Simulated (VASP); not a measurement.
# Nd3Si2I: single point with PBE

Nd3Si2I:

```
Nd Si I
1.0
    -2.91682    2.83758    6.35027
     2.91682   -2.83758    6.35027
     2.91682    2.83758   -6.35027
Nd Si I
3 2 1
Direct
  0.00000 0.50000 0.50000
  0.71941 0.21941 0.50000
  0.28059 0.78059 0.50000
  0.50000 0.00000 0.50000
  0.50000 0.50000 0.00000
  0.00000 0.00000 0.00000
```

The cell was generated, and may not be a known phase.

| Property | Result |
| --- | --- |
| Program | VASP 6.6.1 |
| Task | single point |
| Functional | PBE |
| Potentials or basis | VASP PAW PBE potentials, release 64 (Nd_3, Si, I), 4f in core |
| Cutoff | 500 eV |
| k mesh | 3 × 3 × 3 |
| Occupations | gaussian, width 0.15 eV |
| Spin | no spin polarisation |

```json
{
 "Pressure": "0.1 GPa",
 "Largest force": "0.070 eV/Å",
 "Band gap on the k mesh": "zero (bands 24 and 25 overlap by 0.35 eV)"
}
```

Forces in eV/Å, atoms in the order of the input:
```
Nd   0.000  0.000  0.000
Nd   0.000  0.000  0.070
Nd   0.000  0.000 -0.070
Si   0.000  0.000  0.000
Si   0.000  0.000  0.000
I    0.000  0.000  0.000
```

Stress tensor (GPa, compression positive):
```
0.01 0.00 0.00
0.00 0.07 0.00
0.00 0.00 0.19
```

Levels at points of the mesh, in eV from the Fermi level:
```csv
k point,band 21,band 22,band 23,band 24,band 25,band 26,band 27,band 28
"(0.00, 0.00, 0.00)",-1.69,-0.76,-0.55,0.04,0.35,0.40,0.48,0.90
```

Run time: 47 s on 1 thread of Intel(R) Xeon(R) 6975P-C (Granite Rapids) (shared host), peak memory 0.44 GiB.

Caveat: the k points lie up to 0.40 Å⁻¹ apart; spin-orbit coupling is left out, which moves the levels of the heavy elements; the 4f electrons are frozen in the core, so they carry no moment and show no levels; the run has no spin polarisation. Spin polarisation is off, so any magnetic state and its effect on volume and gap are missing.
